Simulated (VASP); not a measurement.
# WSe2 in VASP: single point with PBEsol+D4

Aim: the single point of WSe2 with PBEsol+D4.

All numbers are computed with VASP 6.6.1; they aren't measurements. Logs are shortened: lines on timing, memory, paths and dates and some standing lists are left out, and cuts for length are marked.

### 1 The cell of the first run

The cell holds a slab with vacuum, 3 atoms: a = 3.303 Å, b = 3.303 Å, c = 25.040 Å, α = 90.00°, β = 90.00°, γ = 120.00°.

### 2 Single point, PBEsol+D4

The input, INCAR:

```
SYSTEM = WSe2
PREC     = Accurate       ! precision mode
ENCUT    = 400            ! plane-wave cutoff, eV
EDIFF    = 1E-6           ! SCF threshold, eV
ISMEAR   = 0              ! smearing method
SIGMA    = 0.04           ! smearing width, eV
LREAL    = .False.        ! projectors in reciprocal space
LASPH    = .True.         ! aspherical terms in the spheres
NELM     = 120            ! most SCF steps
ALGO     = Normal         ! electronic algorithm
ISIF     = 2              ! what is computed and relaxed
LWAVE    = .False.        ! write WAVECAR
LCHARG   = .False.        ! write CHGCAR
LDIPOL   = .True.       
IDIPOL   = 3            
DIPOL    = 0.5 0.5 0.373
GGA      = PS             ! functional
IVDW     = 13             ! dispersion correction
NBANDS   = 20             ! bands
GGA_COMPAT= .False.      
NELMDL   = -8
```

The input, KPOINTS:

```
Automatic mesh
0
Gamma
  12 12 1
  0 0 0
```

The input, POSCAR:

```
WSe2
1.0
    3.3033699447      0.0000000000      0.0000000000
   -1.6516849724      2.8608022902      0.0000000000
    0.0000000000      0.0000000000     25.0400000000
Se W
2 1
Direct
    0.6666666667      0.3333333333      0.3063449408
    0.6666666667      0.3333333333      0.4387269146
    0.3333333333      0.6666666667      0.3724995469
```

Potentials or basis: VASP PAW PBE potentials, release 64 (Se, W_sv).

Launch:

```
$ cat potpaw_PBE.64/Se/POTCAR potpaw_PBE.64/W_sv/POTCAR > POTCAR
$ mpirun -np 1 vasp_std > vasp.out
```

OUTCAR:

```text
SYSTEM = WSe2
   PREC = Accurate
   ENCUT = 400
   EDIFF = 1E-6
   ISMEAR = 0
   LREAL = .False.
   LASPH = .True.
   NELM = 120
   ISIF = 2
   GGA = PS
   IVDW = 13
   NELMDL = -8

 ion  position               nearest neighbor table
   1  0.667  0.333  0.306-   3 2.53   3 2.53   3 2.53
   2  0.667  0.333  0.439-   3 2.53   3 2.53   3 2.53
   3  0.333  0.667  0.372-   1 2.53   1 2.53   1 2.53   2 2.53   2 2.53   2 2.53

  LATTYP: Found a hexagonal cell.
 ALAT       =     3.3033699447
 C/A-ratio  =     7.5801379861

  Lattice vectors:

 A1 = (   3.3033699447,   0.0000000000,   0.0000000000)
 A2 = (  -1.6516849724,   2.8608022902,   0.0000000000)
 A3 = (   0.0000000000,   0.0000000000,  25.0400000000)

Analysis of symmetry for initial positions (statically):
=====================================================================
 Subroutine PRICEL returns:
 Original cell was already a primitive cell.

 Routine SETGRP: Setting up the symmetry group for a
 hexagonal supercell.

 Subroutine GETGRP returns: Found  6 space group operations
 (whereof  6 operations were pure point group operations)
 out of a pool of 24 trial point group operations.

The static configuration has the point symmetry C_3v.

Analysis of symmetry for dynamics (positions and initial velocities):
=====================================================================
 Subroutine PRICEL returns:
 Original cell was already a primitive cell.

 Routine SETGRP: Setting up the symmetry group for a
 hexagonal supercell.

 Subroutine GETGRP returns: Found  6 space group operations
 (whereof  6 operations were pure point group operations)
 out of a pool of 24 trial point group operations.

The dynamic configuration has the point symmetry C_3v.

 Subroutine INISYM returns: Found  6 space group operations
 (whereof  6 operations are pure point group operations),
 and found     1 'primitive' translations

----------------------------------------------------------------------------------------

                                     Primitive cell

  volume of cell :     236.6352

  direct lattice vectors                    reciprocal lattice vectors
     3.303369945  0.000000000  0.000000000     0.302721166  0.174776146  0.000000000
[... 83 lines left out ...]
   LREAL  =      F    real-space projection
   EDIFFG = 0.1E-04   stopping-criterion for IOM
   NSW    =      0    number of steps for IOM
   IBRION =     -1    ionic relax: 0-MD 1-quasi-New 2-CG
   NFREE  =      0    steps in history (QN), initial steepest desc. (CG)
   ISIF   =      2    stress and relaxation
   ISYM   =      2    0-nonsym 1-usesym 2-fastsym
   POTIM  = 0.5000    time-step for ionic-motion
   TEBEG  =    0.0;   TEEND  =   0.0 temperature during run
   PSTRESS=    0.0 pullay stress
   NELECT =      26.0000    total number of electrons
   NUPDOWN=      -1.0000    fix difference up-down
   EMIN   =  10.00;   EMAX   =-10.00  energy-range for DOS
   EFERMI =   0.00;   METHOD = LEGACY
   ISMEAR =     0;   SIGMA  =   0.04  broadening in eV -4-tet -1-fermi 0-gaus
   EFERMI_NEDOS =   21; number of points for ismear=-14 and -15
   IALGO  =     38    algorithm
   IMIX   =      4    mixing-type and parameters
     AMIX     =   0.40;   BMIX     =  1.00
     AMIX_MAG =   1.60;   BMIX_MAG =  1.00
  volume/ion in A,a.u.               =      78.88       532.30
  Fermi-wavevector in a.u.,A,eV,Ry     =   0.784102  1.481739  8.365089  0.614817
  Thomas-Fermi vector in A             =   1.888167
   LORBIT       =      0    0 simple, 1 ext, 2 COOP (PROOUT), +10 PAW based schemes
   GGA     = PS    functional components
   LHFCALC =     F    Hartree Fock is set to
   AEXX    =    0.0000 exact exchange contribution
   IVDW    =    13    specifies the selected vdW correction
   LEPSILON=     F    determine dielectric tensor
   LRPA    =     F    only Hartree local field effects (RPA)
 non-spin polarized calculation
 Gauss-broadening in eV      SIGMA  =   0.04
  energy-cutoff  :      400.00
  volume of cell :      236.64
 maximum number of plane-waves:      4353
 NGX is ok and might be reduce to    24
   NGX = 11   NGY = 11   NGZ = 81

 dipolmoment           0.000000      0.000000      0.000021 electrons x Angstroem

 number of electron      25.9999994 magnetization

 dipolmoment           0.000000      0.000000     -0.000088 electrons x Angstroem

 Free energy of the ion-electron system (eV)
  ---------------------------------------------------
  ext. energy  EPLUGINS =         0.00000000
  ---------------------------------------------------
  free energy    TOTEN  =       -23.22622438 eV

  energy without entropy =      -23.22622438  energy(sigma->0) =      -23.22622438

 E-fermi :  -2.1621     XC(G=0):  -3.2049

 val. band max:       -2.3615016834   @ k =   0.3333   0.3333   0.0000
 cond. band min:      -0.8116117990   @ k =   0.3333   0.3333   0.0000
 fundamental gap:      1.5498898844
 Fermi energy:        -2.1621259193

 k-point     1 :       0.0000    0.0000    0.0000
  band No.  band energies     occupation
      1     -76.3313      2.00000
      2     -40.5736      2.00000
      3     -40.4574      2.00000
      4     -40.4574      2.00000
      5     -17.1711      2.00000
      6     -15.8455      2.00000
[... 426 lines left out ...]
     19       4.0780      0.00000
     20       6.3622      0.00000

------------------------ aborting loop because EDIFF is reached ----------------------------------------

 vacuum level on the upper side and lower side of the slab       (xc-potential included)        -0.008        -0.007

  DFT-D4 for vdW energy calculation

  Edisp (eV):   -0.56565

  FORCE on cell =-STRESS in cart. coord.  units (eV):
  Direction    XX          YY          ZZ          XY          YZ          ZX
  --------------------------------------------------------------------------------------
  -------------------------------------------------------------------------------------
  Total      -1.28116    -1.28116     0.19045     0.00000    -0.00000     0.00000
  in kB      -8.67433    -8.67433     1.28944     0.00000    -0.00000     0.00000
  external pressure =       -5.35 kB  Pullay stress =        0.00 kB

 VOLUME and BASIS-vectors are now :
 -----------------------------------------------------------------------------
  energy-cutoff  :      400.00
  volume of cell :      236.64
      direct lattice vectors                 reciprocal lattice vectors
     3.303369945  0.000000000  0.000000000     0.302721166  0.174776146  0.000000000
    -1.651684972  2.860802290  0.000000000     0.000000000  0.349552293  0.000000000
     0.000000000  0.000000000 25.040000000     0.000000000  0.000000000  0.039936102

 POSITION                                       TOTAL-FORCE (eV/Angst)
 -----------------------------------------------------------------------------------
      1.65168      0.95360      7.67088         0.000000      0.000000     -0.077825
      1.65168      0.95360     10.98572        -0.000000      0.000000      0.050658
     -0.00000      1.90720      9.32739         0.000000      0.000000      0.027167
 -----------------------------------------------------------------------------------
    total drift:                                0.000000     -0.000000      0.000182

  FREE ENERGIE OF THE ION-ELECTRON SYSTEM (eV)
  ---------------------------------------------------
  free  energy   TOTEN  =       -23.7918764303 eV

  energy  without entropy=      -23.7918764303  energy(sigma->0) =      -23.79187643

 vacuum level on the upper side and lower side of the slab         2.814         2.816
```

OSZICAR:

```text
N       E                     dE             d eps       ncg     rms          rms(c)
DAV:   1     0.153794763851E+03    0.15379E+03   -0.11936E+04   912   0.824E+02
DAV:   2    -0.104390114824E+02   -0.16423E+03   -0.16087E+03  1020   0.206E+02
DAV:   3    -0.240566141614E+02   -0.13618E+02   -0.13552E+02  1088   0.590E+01
[... 17 lines left out ...]
DAV:  21    -0.232262088843E+02   -0.29558E-04   -0.11785E-06   812   0.281E-03    0.161E-03
DAV:  22    -0.232262149166E+02   -0.60322E-05   -0.10234E-07   720   0.119E-03    0.699E-04
DAV:  23    -0.232262218904E+02   -0.69738E-05   -0.22105E-07   676   0.112E-03    0.493E-04
DAV:  24    -0.232262239759E+02   -0.20856E-05   -0.70363E-08   700   0.639E-04    0.102E-04
DAV:  25    -0.232262243782E+02   -0.40222E-06   -0.66939E-09   572   0.213E-04
   1 F= -.23791876E+02 E0= -.23791876E+02  d E =-.508698E-14
```

Wall time 3.5 min (1 thread of Intel Xeon 8481C, shared host); peak memory 0.32 GiB.

Results:

```yaml
Free_energy: -23.7919 eV
Largest_force: 0.078 eV/Å
Band_gap_on_the_k_mesh: 1.55 eV
Dispersion_energy_per_atom: -0.189 eV
```

Forces in eV/Å, atoms in the order of the input:
```
Se   0.000  0.000 -0.078
Se   0.000  0.000  0.051
W    0.000  0.000  0.027
```

Levels at points of the mesh, in eV from the valence-band top:
| k point | band 11 | band 12 | band 13 | band 14 | band 15 | band 16 |
| --- | --- | --- | --- | --- | --- | --- |
| (0.00, 0.00, 0.00) | -1.27 | -1.27 | -0.28 | 2.98 | 2.98 | 3.21 |
| (0.50, 0.00, 0.00) | -2.07 | -0.98 | -0.94 | 2.40 | 2.79 | 3.76 |

Caveat: the PAW data sets were made with another functional, which shifts forces and pressure a little; spin-orbit coupling is left out, which moves the levels of the heavy elements.
